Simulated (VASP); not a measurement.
Wanted: the native input for a VASP 6.6.1 run.

| Quantity | Value |
| --- | --- |
| Task | relaxation of cell and atoms |
| Functional | PBE |
| Potentials or basis | VASP PAW PBE potentials, release 64 (Ga_d, H) |
| Cutoff | 500 eV |
| k mesh | 5 × 5 × 5 |
| Occupations | gaussian, width 0.15 eV |
| Spin | no spin polarisation |
| Dipole correction | no |
| Further INCAR settings | ALGO = Normal; EDIFF = 1e-07; IBRION = 2; EDIFFG = -0.08; NSW = 36; ISIF = 3 |

The structure of GaH lies in POSCAR:

```
GaH
1.0
    0.0000000000      2.1998680200      2.1998680200
    2.1998680200      0.0000000000      2.1998680200
    2.1998680200      2.1998680200      0.0000000000
Ga H
1 1
Direct
    0.0000000000      0.0000000000      0.0000000000
    0.5000000000      0.5000000000      0.5000000000
```

The cell was generated, and may not be a known phase.

The input as run:

INCAR

```
ALGO = Normal
EDIFF = 1E-7
EDIFFG = -0.08
ENCUT = 500
GGA = PE
GGA_COMPAT = F
IBRION = 2
ISIF = 3
ISMEAR = 0
LASPH = T
LCHARG = F
LREAL = F
LWAVE = F
NELM = 120
NELMIN = 4
NSW = 36
PREC = Accurate
SIGMA = 0.15
```

KPOINTS

```
k-points
0
Gamma
  5 5 5
```

Potentials or basis: VASP PAW PBE potentials, release 64 (Ga_d, H).

Launch:

```bash
$ cat potpaw_PBE.64/Ga_d/POTCAR potpaw_PBE.64/H/POTCAR > POTCAR
$ mpirun -np 1 vasp_std > vasp.out
```

Results of the run:

- Relaxed volume: 12.14 Å³/atom
- Relaxed cell: a = 3.250 Å, b = 3.250 Å, c = 3.250 Å, α = 60.00°, β = 60.00°, γ = 60.00°
- Space group after relaxing (to 0.1 Å): Fm-3m (No. 225)
- Energy gained by relaxing: 30.7 meV/atom
- Ionic steps: 3
- Pressure after relaxing: -0.3 GPa
- Band gap on the k mesh: zero (bands 7 and 8 overlap by 6.78 eV)

Caveat: the k points lie up to 0.47 Å⁻¹ apart in the final cell, too coarse for converged energies and pressures of a metal.

It took 18 s on 1 thread of Intel Xeon 8259CL, with other jobs on the host, peak memory 0.14 GiB.
